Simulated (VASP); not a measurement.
## Mg3ZnC: single point with PBEsol

Crystal: Mg3ZnC.

```
Mg Zn C
1.0
     4.46492    0.00000    0.00000
     0.00000    4.46492    0.00000
     0.00000    0.00000    4.46492
Mg Zn C
3 1 1
Cartesian
  0.0000 2.2325 2.2325
  2.2325 2.2325 0.0000
  2.2325 0.0000 2.2325
  0.0000 0.0000 0.0000
  2.2325 2.2325 2.2325
```

| Item | Value |
| --- | --- |
| Program | VASP 6.6.1 |
| Task | single point |
| Functional | PBEsol |
| Potentials or basis | VASP PAW PBE potentials, release 64 (Mg, Zn, C) |
| Cutoff | 600 eV |
| k mesh | 5 × 5 × 5 |
| Occupations | methfessel-paxton, width 0.1 eV |
| Spin | no spin polarisation |
| Dipole correction | no |
| Further INCAR settings | ALGO = Normal; EDIFF = 1e-06; NBANDS = 19 |

```yaml
Pressure: -4.3 GPa
Band_gap_on_the_k_mesh: zero (bands 11 and 12 overlap by 2.84 eV)
```

Levels at points of the mesh, in eV from the Fermi level:
```csv
k point,band 8,band 9,band 10,band 11,band 12,band 13
"(0.00, 0.00, 0.00)",-2.52,-2.52,-2.52,1.65,1.65,2.69
```

It took 21 s on 1 thread of Intel Xeon 8481C (shared host), peak memory 0.21 GiB.

Caveat: the cell stands under tension; the PAW data sets were made with another functional, which shifts forces and pressure a little.
